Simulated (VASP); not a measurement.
Sc: relaxation of cell and atoms with PBE

Crystal: Sc.

```
CELL_PARAMETERS angstrom
-1.88204 1.88204 1.76307
1.88204 -1.88204 1.76307
1.88204 1.88204 -1.76307
ATOMIC_POSITIONS crystal
Sc 0.00000 0.00000 0.00000
```

The cell was generated, and may not be a known phase.

```json
{
 "Program": "VASP 6.6.1",
 "Task": "relaxation of cell and atoms",
 "Functional": "PBE",
 "Potentials or basis": "VASP PAW PBE potentials, release 64 (Sc_sv)",
 "Cutoff": "600 eV",
 "k mesh": "22 × 22 × 22",
 "Occupations": "gaussian, width 0.1 eV",
 "Spin": "no spin polarisation",
 "Dipole correction": "no",
 "Further INCAR settings": "ALGO = Fast; EDIFF = 1e-07; IBRION = 2; EDIFFG = -0.01; NSW = 100; ISIF = 3"
}
```

```
Relaxed volume                        : 24.91 Å³/atom
Relaxed cell                          : a = 3.187 Å, b = 3.187 Å, c = 3.187 Å, α = 108.98°, β = 108.98°, γ = 110.45°
Space group after relaxing (to 0.1 Å) : Im-3m (No. 229)
Energy gained by relaxing             : 1.1 meV/atom
Ionic steps                           : 6
Pressure after relaxing               : 0.0 GPa
Band gap on the k mesh                : zero (an odd number of electrons rules out a gap without spin polarisation)
```

The path:
| step | energy change (eV) | largest force (eV/Å) | pressure (GPa) | volume (Å³) |
| --- | --- | --- | --- | --- |
| 1 | 0.0000 | 0.0000 | -0.20 | 24.98 |
| 2 | -0.0002 | 0.0000 | 0.06 | 24.87 |
| 3 | -0.0002 | 0.0000 | 0.17 | 24.81 |
| 4 | -0.0004 | 0.0000 | 0.16 | 24.82 |
| 5 | -0.0008 | 0.0000 | 0.08 | 24.85 |
| 6 | -0.0011 | 0.0000 | -0.04 | 24.91 |

Final structure:
```
Sc
1.0
    -1.85110    1.85110    1.81766
     1.85110   -1.85110    1.81766
     1.85110    1.85110   -1.81766
Sc
1
Direct
  0.00000 0.00000 0.00000
```

Levels at points of the mesh, in eV from the Fermi level:
| k point | band 1 | band 2 | band 3 | band 4 | band 5 | band 6 | band 7 | band 8 | band 9 |
| --- | --- | --- | --- | --- | --- | --- | --- | --- | --- |
| (0.00, 0.00, 0.00) | -49.62 | -28.04 | -28.04 | -28.03 | -5.22 | 1.36 | 1.47 | 1.47 | 2.76 |
| (0.50, 0.00, 0.00) | -49.56 | -28.41 | -28.16 | -28.04 | -1.76 | 0.24 | 0.46 | 2.82 | 3.15 |
| (0.50, 0.50, 0.00) | -49.56 | -28.42 | -28.15 | -28.04 | -1.78 | 0.37 | 0.37 | 2.71 | 3.08 |
| (0.50, 0.50, 0.50) | -49.52 | -28.31 | -28.31 | -28.29 | -1.22 | -1.18 | 3.80 | 3.80 | 3.83 |

Run time: 32 min on 1 thread of Intel Xeon 8259CL, on a shared host, peak memory 0.4 GiB.
